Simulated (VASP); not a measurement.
# La4O5 in VASP: single point with PBE

Aim: the single point of La4O5 with PBE.

Program: VASP 6.6.1. These are calculated values, not measurements. Logs are shortened: lines on timing, memory, paths and dates and some standing lists are left out, and cuts for length are marked.

## 1. The cell of the first run

The cell holds a slab with vacuum, 9 atoms: a = 3.952 Å, b = 3.952 Å, c = 29.359 Å, α = 90.00°, β = 90.00°, γ = 120.00°.

## 2. Single point, PBE

Input file INCAR:

```
SYSTEM = La4O5
PREC = Accurate ; ENCUT = 520
EDIFF = 1E-6 ; ISMEAR = 0
SIGMA = 0.05 ; LREAL = .False.
LASPH = .True. ; NELM = 200
ALGO = Normal ; ISIF = 2
LWAVE = .False. ; LCHARG = .True.
LDIPOL = .True. ; IDIPOL = 3
DIPOL = 0.5 0.5 0.371 ; GGA = PE
LELF = .True. ; LVHAR = .True.
LVACPOTAV = .True. ; NBANDS = 47
GGA_COMPAT = .False. ; LMAXMIX = 6
NELMDL = -8
```

Input file KPOINTS:

```
regular mesh
0
Gamma
  12 12 1
  0 0 0
```

Input file POSCAR:

```
La4O5
1.0
    3.9524619085      0.0000000000      0.0000000000
   -1.9762309542      3.4229324203      0.0000000000
    0.0000000000      0.0000000000     29.3592692230
O La
5 4
Direct
    0.3333333333      0.6666666667      0.2131102651
    0.0000000000      0.0000000000      0.2861463853
    0.6666666667      0.3333333333      0.3600599300
    0.3333333333      0.6666666667      0.4213475671
    0.0000000000      0.0000000000      0.4965775677
    0.6666666667      0.3333333333      0.2339096315
    0.3333333333      0.6666666667      0.3375604728
    0.6666666667      0.3333333333      0.4439248848
    0.3333333333      0.6666666667      0.5444421014
```

Potentials or basis: VASP PAW PBE potentials, release 64 (O, La).

Run with:

```bash
cat potpaw_PBE.64/O/POTCAR potpaw_PBE.64/La/POTCAR > POTCAR
mpirun -np 1 vasp_std > vasp.out
```

OUTCAR:

```text
SYSTEM = La4O5
   PREC = Accurate
   ENCUT = 520
   EDIFF = 1E-6
   ISMEAR = 0
   LREAL = .False.
   LASPH = .True.
   NELM = 200
   ISIF = 2
   GGA = PE
   NELMDL = -8

 ion  position               nearest neighbor table
   1  0.333  0.667  0.213-   6 2.36   6 2.36   6 2.36
   2  0.000  0.000  0.286-   7 2.74   7 2.74   7 2.74   6 2.75   6 2.75   6 2.75
   3  0.667  0.333  0.360-   7 2.38   7 2.38   7 2.38   8 2.46
   4  0.333  0.667  0.421-   8 2.38   8 2.38   8 2.38   7 2.46
   5  0.000  0.000  0.497-   9 2.68   9 2.68   9 2.68   8 2.76   8 2.76   8 2.76
   6  0.667  0.333  0.234-   1 2.36   1 2.36   1 2.36   2 2.75   2 2.75   2 2.75
   7  0.333  0.667  0.338-   3 2.38   3 2.38   3 2.38   4 2.46   2 2.74   2 2.74   2 2.74
   8  0.667  0.333  0.444-   4 2.38   4 2.38   4 2.38   3 2.46   5 2.76   5 2.76   5 2.76
   9  0.333  0.667  0.544-   5 2.68   5 2.68   5 2.68

  LATTYP: Found a hexagonal cell.
 ALAT       =     3.9524619085
 C/A-ratio  =     7.4280966908

  Lattice vectors:

 A1 = (   3.9524619085,   0.0000000000,   0.0000000000)
 A2 = (  -1.9762309542,   3.4229324203,   0.0000000000)
 A3 = (   0.0000000000,   0.0000000000,  29.3592692230)

Analysis of symmetry for initial positions (statically):
=====================================================================
 Subroutine PRICEL returns:
 Original cell was already a primitive cell.

 Routine SETGRP: Setting up the symmetry group for a
 hexagonal supercell.

 Subroutine GETGRP returns: Found  6 space group operations
 (whereof  6 operations were pure point group operations)
 out of a pool of 24 trial point group operations.

The static configuration has the point symmetry C_3v.

Analysis of symmetry for dynamics (positions and initial velocities):
=====================================================================
 Subroutine PRICEL returns:
 Original cell was already a primitive cell.

 Routine SETGRP: Setting up the symmetry group for a
 hexagonal supercell.

 Subroutine GETGRP returns: Found  6 space group operations
 (whereof  6 operations were pure point group operations)
 out of a pool of 24 trial point group operations.

The dynamic configuration has the point symmetry C_3v.

 Subroutine INISYM returns: Found  6 space group operations
 (whereof  6 operations are pure point group operations),
 and found     1 'primitive' translations

----------------------------------------------------------------------------------------

                                     Primitive cell

  volume of cell :     397.2018

  direct lattice vectors                    reciprocal lattice vectors
     3.952461909  0.000000000  0.000000000     0.253006866  0.146073582  0.000000000
    -1.976230954  3.422932420  0.000000000     0.000000000  0.292147164  0.000000000
     0.000000000  0.000000000 29.359269223     0.000000000  0.000000000  0.034060793

  length of vectors
     3.952461909  3.952461909 29.359269223     0.292147164  0.292147164  0.034060793

  position of ions in fractional coordinates (direct lattice)
     0.333333333  0.666666667  0.213110265
     0.000000000  0.000000000  0.286146385
     0.666666667  0.333333333  0.360059930
     0.333333333  0.666666667  0.421347567
     0.000000000  0.000000000  0.496577568
     0.666666667  0.333333333  0.233909631
     0.333333333  0.666666667  0.337560473
     0.666666667  0.333333333  0.443924885
     0.333333333  0.666666667  0.544442101

  ion indices of the primitive-cell ions
   primitive index   ion index
                 1           1
                 2           2
                 3           3
                 4           4
                 5           5
                 6           6
                 7           7
                 8           8
                 9           9

----------------------------------------------------------------------------------------

 KPOINTS: regular mesh

Automatic generation of k-mesh.
 Grid dimensions read from file:
 generate k-points for:   12   12    1

 Generating k-lattice:

  Cartesian coordinates                     Fractional coordinates (reciprocal lattice)
     0.021083905  0.012172799  0.000000000     0.083333333  0.000000000  0.000000000
     0.000000000  0.024345597  0.000000000     0.000000000  0.083333333  0.000000000
     0.000000000  0.000000000  0.034060793     0.000000000  0.000000000  1.000000000

  Length of vectors
     0.024345597  0.024345597  0.034060793

  Shift w.r.t. Gamma in fractional coordinates (k-lattice)
     0.000000000  0.000000000  0.000000000

 Subroutine IBZKPT returns following result:
 ===========================================

 Found     19 irreducible k-points:

 Following reciprocal coordinates:
            Coordinates               Weight
  0.000000  0.000000  0.000000      1.000000
  0.083333 -0.000000  0.000000      6.000000
  0.166667 -0.000000  0.000000      6.000000
  0.250000  0.000000  0.000000      6.000000
  0.333333 -0.000000  0.000000      6.000000
  0.416667  0.000000  0.000000      6.000000
[... 11 lines left out ...]
  0.333333  0.250000  0.000000     12.000000
  0.333333  0.333333  0.000000      2.000000
   k-points           NKPTS =     19   k-points in BZ     NKDIM =     19   number of bands    NBANDS=     47
   number of dos      NEDOS =    301   number of ions     NIONS =      9
   total plane-waves  NPLWV = 201600
   dimension x,y,z NGX =    30 NGY =   30 NGZ =  224
   dimension x,y,z NGXF=    60 NGYF=   60 NGZF=  448
   ions per type =               5   4
   NGX,Y,Z   is equivalent  to a cutoff of  12.62, 12.62, 12.68 a.u.
   NGXF,Y,Z  is equivalent  to a cutoff of  25.24, 25.24, 25.37 a.u.
 SYSTEM =  La4O5
   PREC   = accura    normal or accurate (medium, high low for compatibility)
   ISTART =      0    job   : 0-new  1-cont  2-samecut
   ICHARG =      2    charge: 1-file 2-atom 10-const
   ISPIN  =      1    spin polarized calculation?
   LNONCOLLINEAR =      F non collinear calculations
   LSORBIT =      F    spin-orbit coupling
   LASPH  =      T    aspherical Exc in radial PAW
   ENCUT  =  520.0 eV  38.22 Ry    6.18 a.u.   7.35  7.35 54.59*2*pi/ulx,y,z
   NELM   =    200;   NELMIN=  2; NELMDL= -8     # of ELM steps
   EDIFF  = 0.1E-05   stopping-criterion for ELM
   LREAL  =      F    real-space projection
   EDIFFG = 0.1E-04   stopping-criterion for IOM
   NSW    =      0    number of steps for IOM
   IBRION =     -1    ionic relax: 0-MD 1-quasi-New 2-CG
   NFREE  =      0    steps in history (QN), initial steepest desc. (CG)
   ISIF   =      2    stress and relaxation
   ISYM   =      2    0-nonsym 1-usesym 2-fastsym
   POTIM  = 0.5000    time-step for ionic-motion
   TEBEG  =    0.0;   TEEND  =   0.0 temperature during run
   PSTRESS=    0.0 pullay stress
   NELECT =      74.0000    total number of electrons
   NUPDOWN=      -1.0000    fix difference up-down
   EMIN   =  10.00;   EMAX   =-10.00  energy-range for DOS
   EFERMI =   0.00;   METHOD = LEGACY
   ISMEAR =     0;   SIGMA  =   0.05  broadening in eV -4-tet -1-fermi 0-gaus
   EFERMI_NEDOS =   21; number of points for ismear=-14 and -15
   IALGO  =     38    algorithm
   IMIX   =      4    mixing-type and parameters
     AMIX     =   0.40;   BMIX     =  1.00
     AMIX_MAG =   1.60;   BMIX_MAG =  1.00
  volume/ion in A,a.u.               =      44.13       297.83
  Fermi-wavevector in a.u.,A,eV,Ry     =   0.935007  1.766908 11.894738  0.874239
  Thomas-Fermi vector in A             =   2.061871
   LORBIT       =      0    0 simple, 1 ext, 2 COOP (PROOUT), +10 PAW based schemes
   GGA     = PE    functional components
   LHFCALC =     F    Hartree Fock is set to
   AEXX    =    0.0000 exact exchange contribution
   IVDW    =     0    specifies the selected vdW correction
   LEPSILON=     F    determine dielectric tensor
   LRPA    =     F    only Hartree local field effects (RPA)
 non-spin polarized calculation
 Gauss-broadening in eV      SIGMA  =   0.05
  energy-cutoff  :      520.00
  volume of cell :      397.20
 maximum number of plane-waves:     10773
 NGX is ok and might be reduce to    30
   NGX = 15   NGY = 15   NGZ =109

 dipolmoment           0.000000      0.000000     -0.031955 electrons x Angstroem

 number of electron      73.9999983 magnetization

 dipolmoment           0.000000      0.000000      0.054238 electrons x Angstroem

 Free energy of the ion-electron system (eV)
  ---------------------------------------------------
  ext. energy  EPLUGINS =         0.00000000
  ---------------------------------------------------
  free energy    TOTEN  =       -71.09723829 eV

  energy without entropy =      -71.09068811  energy(sigma->0) =      -71.09396320

 E-fermi :   1.9287     XC(G=0):  -4.8267

 val. band max:        1.9285435757   @ k =   0.2500   0.2500   0.0000
 cond. band min:       1.9322743642   @ k =   0.2500   0.0000   0.0000
 fundamental gap:      0.0037307885
 Fermi energy:         1.9286759180

 k-point     1 :       0.0000    0.0000    0.0000
  band No.  band energies     occupation
      1     -31.5872      2.00000
      2     -31.0033      2.00000
      3     -30.7208      2.00000
      4     -30.5875      2.00000
      5     -17.7368      2.00000
      6     -16.9735      2.00000
[... 39 lines left out ...]
     46       3.5852      0.00000
     47       3.5861      0.00000

 k-point     2 :       0.0833   -0.0000    0.0000
  band No.  band energies     occupation
      1     -31.5821      2.00000
      2     -30.9952      2.00000
      3     -30.7116      2.00000
      4     -30.5813      2.00000
      5     -17.7480      2.00000
      6     -17.0055      2.00000
[... 842 lines left out ...]
 k-point    19 :       0.3333    0.3333    0.0000
  band No.  band energies     occupation
      1     -31.5001      2.00000
      2     -30.8634      2.00000
      3     -30.5490      2.00000
      4     -30.4920      2.00000
      5     -18.1527      2.00000
      6     -18.1152      2.00000
[... 39 lines left out ...]
     46       3.5094      0.00000
     47       3.5357      0.00000

------------------------ aborting loop because EDIFF is reached ----------------------------------------

  FORCE on cell =-STRESS in cart. coord.  units (eV):
  Direction    XX          YY          ZZ          XY          YZ          ZX
  --------------------------------------------------------------------------------------
  -------------------------------------------------------------------------------------
  Total       -5.8718400     -5.8718400     -0.1272007     -0.0000000      0.0000000      0.0000000
  in kB      -23.6850078    -23.6850078     -0.5130845     -0.0000000      0.0000000      0.0000000
  external PRESSURE =     -15.9610334 kB  Pullay stress =       0.0000000 kB

 VOLUME and BASIS-vectors are now :
 -----------------------------------------------------------------------------
  energy-cutoff  :      520.00
  volume of cell :      397.20
      direct lattice vectors                 reciprocal lattice vectors
     3.952461909  0.000000000  0.000000000     0.253006866  0.146073582  0.000000000
    -1.976230954  3.422932420  0.000000000     0.000000000  0.292147164  0.000000000
     0.000000000  0.000000000 29.359269223     0.000000000  0.000000000  0.034060793

 POSITION                                       TOTAL-FORCE (eV/Angst)
 -----------------------------------------------------------------------------------
     -0.00000      2.28195      6.25676        -0.000000      0.000000      0.009471
      0.00000      0.00000      8.40105         0.000000      0.000000     -0.015589
      1.97623      1.14098     10.57110         0.000000     -0.000000     -0.023610
     -0.00000      2.28195     12.37046        -0.000000      0.000000     -0.004447
      0.00000      0.00000     14.57915         0.000000     -0.000000     -0.014272
      1.97623      1.14098      6.86742        -0.000000      0.000000      0.000118
     -0.00000      2.28195      9.91053        -0.000000      0.000000      0.024279
      1.97623      1.14098     13.03331        -0.000000      0.000000      0.018141
     -0.00000      2.28195     15.98442         0.000000      0.000000      0.005909
 -----------------------------------------------------------------------------------
    total drift:                                0.000000      0.000000     -0.005631

  FREE ENERGIE OF THE ION-ELECTRON SYSTEM (eV)
  ---------------------------------------------------
  free  energy   TOTEN  =       -71.0972382922 eV

  energy  without entropy=      -71.0906881117  energy(sigma->0) =      -71.09396320

 vacuum level on the upper side and lower side of the slab         5.221         4.496
```

Run time: 36 min. Hardware: 1 thread of Oxide Virtual Turin-like, shared host; peak memory 0.6 GiB.

Results:

* Free energy: -71.0972 eV
* Largest force: 0.024 eV/Å
* Band gap on the k mesh: zero (bands 37 and 38 overlap by 0.29 eV)

Forces in eV/Å, atoms in the order of the input:
```
O    0.000  0.000  0.009
O    0.000  0.000 -0.016
O    0.000  0.000 -0.024
O    0.000  0.000 -0.004
O    0.000  0.000 -0.014
La   0.000  0.000  0.000
La   0.000  0.000  0.024
La   0.000  0.000  0.018
La   0.000  0.000  0.006
```

Caveat: spin-orbit coupling is left out, which moves the levels of the heavy elements.
